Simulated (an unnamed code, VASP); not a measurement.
**Two plane-wave programs on Zr4Al**

```
Zr Al
1.0
     4.66058    0.00000    0.00000
     0.00000    4.66058    0.00000
     0.00000    0.00000    4.66058
Zr Al
4 1
Direct
  0.00000 0.50000 0.50000
  0.50000 0.00000 0.50000
  0.50000 0.50000 0.00000
  0.50000 0.50000 0.50000
  0.00000 0.00000 0.00000
```

Alike in both runs: task relaxation of cell and atoms; functional PBE; k mesh 4 × 4 × 4; occupations gaussian, width 0.1 eV; no spin polarisation.

|  | VASP | unnamed code |
| --- | --- | --- |
| version | VASP 6.6.1 | unnamed code |
| potentials or method | VASP PAW PBE potentials, release 64 (Zr_sv, Al) | scalar-relativistic, plane waves, PAW |
| plane-wave cutoff (eV) | 500 | 420 |
| valence electrons in the cell | 51 | 51 |

```tsv
	VASP	unnamed code	unnamed code less VASP
gap on the k mesh at the Fermi level, each at its own relaxed structure (eV)	none	none	-
relaxed volume (Å³/atom)	26.66	26.55	-0.109
relaxed length of the cell vector where the two differ most in proportion (Å)	5.108	5.101	-0.0069
```

A gap of «none» marks a metal or a gap that the smearing closes.

Noted on VASP's run: the volume moved by over 15 %.

How long it took:

|  | VASP | unnamed code |
| --- | --- | --- |
| wall time | not given | 12 s |
| run on | 1 core | 1 thread |
| processor | Intel Xeon Platinum 8259CL (Skylake/Cascade Lake) | Arm Neoverse V1 |
| launch command | `mpirun -np 1 vasp_std > vasp.out` | `dft run input.yaml --threads 1 --pin off --max-ram 2048MiB --backend cpu --events-out ev --progress --plain --runs-dir out` |

Each time is that of a single run on a shared host, so it is rough. The unnamed code's time covers its whole relaxation, of 5 steps. The unnamed code was a development build. These times show the scale of the cost.
